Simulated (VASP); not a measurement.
# H3C2N in VASP: notebook, part 3 of 3

VASP 6.6.1.

### Step 4. Single point, PBE+D3(BJ)

Contents of INCAR:

```
SYSTEM = H3C2N
PREC = Accurate
ENCUT = 520
EDIFF = 1E-6
ISMEAR = -1
SIGMA = 0.05
LREAL = Auto
LASPH = .TRUE.
NELM = 120
ALGO = Normal
ISIF = 2
LWAVE = .FALSE.
LCHARG = .FALSE.
GGA = PE
IVDW = 12
NBANDS = 72
GGA_COMPAT = .FALSE.
```

Contents of KPOINTS:

```
Automatic mesh
0
G
  1 1 1
  0 0 0
```

Contents of POSCAR:

```
H3C2N
1.0
    8.0517480000      0.0000000000      0.0000000000
    0.0000000000      8.0517480000      0.0000000000
    0.0000000000      0.0000000000      8.0517480000
C N H
12 6 18
Direct
    0.9643247653      0.7114231593      0.3599591045
    1.0927440849      0.7938027867      0.2590369197
    0.3866613809      0.0105070352      0.6374268047
    0.3135840814      0.1481169058      0.5562891437
    0.7362500664      0.5082995643      0.6811191806
    0.7909959427      0.5673178048      0.8481139748
    0.6425312864      0.9385788030      0.1356351441
    0.6667372104      1.0397866401      0.2785730502
    0.1242090537      0.2158040714      0.0183935215
   -0.0294470219      0.2009998326     -0.0646319284
    0.5023505455      0.4294967999      0.1489862822
    0.5196635563      0.5566493139      0.2690471684
    1.1931073849      0.8723323184      0.1897724569
    0.2665756554      0.2583414185      0.4741703292
    0.8560128807      0.6121403700      0.9684108345
    0.6917504125      1.1235200108      0.3950570733
   -0.1556183825      0.1894868046     -0.1288788472
    0.5470116551      0.6568635779      0.3701929072
    1.0260132334      0.6331668602      0.4519267121
    0.8826406390      0.8074892557      0.4096501778
    0.8936444608      0.6344585052      0.2835657549
    0.4362282575     -0.0732139158      0.5464155113
    0.4951843997      0.0540627948      0.7065794906
    0.3060950243     -0.0671282807      0.7203032186
    0.6505668086      0.6014346202      0.6268452515
    0.8388613255      0.5036421905      0.5915609878
    0.6759277613      0.3911945580      0.7060578647
    0.6811191806      1.0039434915      0.0205545429
    0.7044929871      0.8231007727      0.1541280229
    0.5132177510      0.8943027030      0.1211538165
    0.1061508631      0.2967305981      0.1229422481
    0.1627596890      0.0848263011      0.0625951036
    0.2191698001      0.2636694541     -0.0638122306
    0.4792375519      0.4928743423      0.0321545086
    0.6181639068      0.3557364190      0.1481790041
    0.3965225936      0.3540597644      0.1972987729
```

Launch:

```console
$ cat potpaw_PBE.64/C/POTCAR potpaw_PBE.64/N/POTCAR potpaw_PBE.64/H/POTCAR > POTCAR
$ mpirun -np 1 vasp_gam > vasp.out
```

Run time: 2.7 min. Hardware: 1 thread of Intel Xeon 8481C, shared host; peak memory 0.47 GiB.

Results (log left out):

```yaml
Free_energy: -222.1288 eV
Pressure: 1.0 GPa
Largest_force: 2.730 eV/Å
Band_gap_on_the_k_mesh: 6.20 eV
Dispersion_energy_per_atom: -0.045 eV
```

Forces in eV/Å, atoms in the order of the input:
```
C    1.695  1.198  0.022
C   -0.164  0.231  0.395
C    0.177 -0.982  1.424
C   -0.716  1.015 -1.062
C   -0.203  1.523  1.200
C    0.311 -0.353 -2.162
C   -1.037  0.144 -1.007
C    0.070  0.840  0.974
C    0.818 -1.765  0.450
C    1.253  0.144  0.422
C   -0.408 -0.698  0.422
C    0.784  1.035  1.379
N   -0.162 -0.529  0.070
N   -0.022 -0.209  0.428
N    0.001  0.251  0.945
N   -0.080 -0.345 -0.524
N   -2.442 -0.381 -1.160
N   -0.350 -0.119 -0.165
H   -0.001  0.131  0.375
H    0.000  0.034  0.455
H   -1.093 -1.205 -1.272
H    0.281 -0.574 -0.783
H    0.126  0.029  0.299
H    0.114  0.751 -0.349
H   -0.079 -0.378  0.225
H    0.116 -0.480  0.413
H   -0.161 -0.604 -0.546
H    0.107 -0.270  0.338
H    1.002 -0.745 -0.189
H   -0.065  0.590  0.199
H    0.170  0.411  0.749
H   -0.235  1.369 -0.217
H    0.353  0.253 -0.281
H   -0.191 -0.350 -0.579
H   -0.322  0.064 -0.236
H    0.354 -0.024 -0.653
```

Stress tensor (GPa, compression positive):
```
1.41 0.01 1.35
0.01 0.63 1.09
1.35 1.09 0.82
```

Levels at points of the mesh, in eV from the valence-band top:
```tsv
k point	band 44	band 45	band 46	band 47	band 48	band 49	band 50	band 51	band 52	band 53
(0.00, 0.00, 0.00)	-0.33	-0.16	-0.12	-0.02	0.00	6.20	6.70	6.75	6.88	7.00
```

Caveat: the k points lie up to 0.78 Å⁻¹ apart; the atoms stand as in a frame of molecular dynamics.

### Step 5. Single point, PBE+D3(BJ)

Contents of INCAR:

```
SYSTEM = H3C2N
PREC     = Accurate       ! precision mode
ENCUT    = 520            ! plane-wave cutoff, eV
EDIFF    = 1E-6           ! SCF threshold, eV
ISMEAR   = -1             ! smearing method
SIGMA    = 0.05           ! smearing width, eV
LREAL    = Auto         
LASPH    = .TRUE.         ! aspherical terms in the spheres
NELM     = 120            ! most SCF steps
ALGO     = Normal         ! electronic algorithm
ISIF     = 2              ! what is computed and relaxed
LWAVE    = .FALSE.        ! write WAVECAR
LCHARG   = .FALSE.        ! write CHGCAR
GGA      = PE             ! functional
IVDW     = 12             ! dispersion correction
NBANDS   = 72             ! bands
GGA_COMPAT= .FALSE.
```

Contents of KPOINTS:

```
regular mesh
0
G
  1 1 1
  0 0 0
```

Contents of POSCAR:

```
H3C2N
1.0
    8.0517480000      0.0000000000      0.0000000000
    0.0000000000      8.0517480000      0.0000000000
    0.0000000000      0.0000000000      8.0517480000
C N H
12 6 18
Direct
    0.9708450885      0.6820506553      0.3311703248
    1.1032138611      0.7845004588      0.2767473597
    0.3523085919      0.0281429573      0.5660634188
    0.2838389875      0.1757754962      0.4818705205
    0.6859131707      0.4506350671      0.6764618068
    0.7372063805      0.5302699488      0.8295962566
    0.6022667376      0.9326297842      0.1004253983
    0.6980968605      1.0044899567      0.2347688974
    0.1084857599      0.2218772868      0.0344024676
   -0.0491694474      0.1840221527     -0.0473685962
    0.4815724486      0.4198964001      0.1224827205
    0.5248549756      0.5342442411      0.2576707567
    1.2012174251      0.8734376684      0.2210079103
    0.2177663782      0.2887074956      0.4152141870
    0.7956905755      0.5865558634      0.9504147422
    0.7633249327      1.0725497122      0.3437762831
   -0.1727202590      0.1684478948     -0.1146831719
    0.5677524930      0.6250071413      0.3644922817
    1.0205734208      0.5861087555      0.4115876453
    0.8678736592      0.7525570845      0.3882014191
    0.9117399104      0.6197412040      0.2223864930
    0.3907101911     -0.0662216453      0.4698110274
    0.4624089080      0.0758593041      0.6380229486
    0.2564536297     -0.0269755089      0.6542306093
    0.7442855887      0.5068464636      0.5682989582
    0.7158942381      0.3198063327      0.6812309576
    0.5471606911      0.4630174715      0.6741144904
    0.6151459286      1.0026518465     -0.0104821959
    0.6503432547      0.8076755507      0.0681218538
    0.4726302910      0.9169685887      0.1335610603
    0.0870245815      0.2486540811      0.1683485375
    0.1847052342      0.1152172174      0.0298692905
    0.1747198248      0.3245382245     -0.0231378329
    0.4686559987      0.4940914693      0.0081845582
    0.5866924797      0.3344242766      0.1110069515
    0.3666905621      0.3454901967      0.1386282830
```

Launch:

```console
$ cat potpaw_PBE.64/C/POTCAR potpaw_PBE.64/N/POTCAR potpaw_PBE.64/H/POTCAR > POTCAR
$ mpirun -np 1 vasp_gam > vasp.out
```

Wall time 1.8 min (1 thread of Intel Xeon 8481C, shared host); peak memory 0.47 GiB.

It converged, with:

```
Free energy                : -222.2801 eV
Pressure                   : 0.0 GPa
Largest force              : 3.618 eV/Å
Band gap on the k mesh     : 6.11 eV
Dispersion energy per atom : -0.046 eV
```

Forces on the atoms (eV/Å):
```
C   -1.068 -0.692 -0.302
C   -0.561  0.199 -0.263
C    0.089  0.373  0.146
C   -1.143  0.530 -0.546
C   -1.288  0.467  0.683
C    1.248  0.045  0.285
C    0.514 -1.330  0.559
C   -0.839 -0.080 -0.679
C   -1.347  0.403  0.492
C    3.137  1.046  1.469
C   -0.047  0.270  0.205
C   -0.028  0.495  0.974
N    0.986  0.541 -0.336
N    1.023 -1.246  0.954
N   -0.486 -0.098 -0.553
N    0.464  0.264  0.564
N   -2.609 -0.709 -1.383
N   -0.637 -0.955 -1.384
H   -0.047 -0.372  0.436
H    0.415  0.004  0.173
H    0.362  0.180  0.211
H   -0.179  0.591  0.760
H   -0.487 -0.683 -0.329
H    0.773  0.475 -0.778
H   -0.180  0.233 -0.126
H    0.211 -0.504  0.115
H    0.664 -0.039 -0.545
H    0.132  0.934 -0.924
H    0.038  0.228  0.231
H   -0.438  0.091  0.282
H    0.017 -0.002 -0.453
H    0.898 -1.249  0.032
H   -0.236  0.318 -0.293
H    0.102 -0.166  0.073
H    0.072 -0.089 -0.260
H    0.476  0.529  0.512
```

Stress tensor (GPa, compression positive):
```
 0.39  0.19 -0.07
 0.19 -0.14 -1.17
-0.07 -1.17 -0.25
```

Levels at points of the mesh, in eV from the valence-band top:
```
           k point  band 45  band 46  band 47  band 48  band 49  band 50  band 51  band 52
(0.00, 0.00, 0.00)    -0.27    -0.17    -0.16     0.00     6.11     6.56     6.73     6.81
```

Caveat: the k points lie up to 0.78 Å⁻¹ apart.

### Step 6. The runs side by side

| cell | gap on the mesh (eV) | pressure (GPa) | largest force (eV/Å) |
| --- | --- | --- | --- |
| as given, atomic positions A | 6.20 | -0.5 | 3.90 |
| as given, atomic positions B | 6.05 | 0.3 | 2.87 |
| as given, atomic positions C | 6.20 | 1.0 | 2.73 |
| as given, atomic positions D | 6.11 | 0.0 | 3.62 |

Alike in all rows: task single point; level PBE+D3(BJ); potentials or basis VASP PAW PBE potentials, release 64 (C, N, H); no spin polarisation; k mesh 1 × 1 × 1; cutoff (eV) 520; smearing fermi-dirac 0.05 eV.

Caveats: all runs use coarse meshes; the atoms stand as in a frame of molecular dynamics (at least some runs).

Total energies depend on the potentials used, so only differences within one code and one set of settings carry meaning.
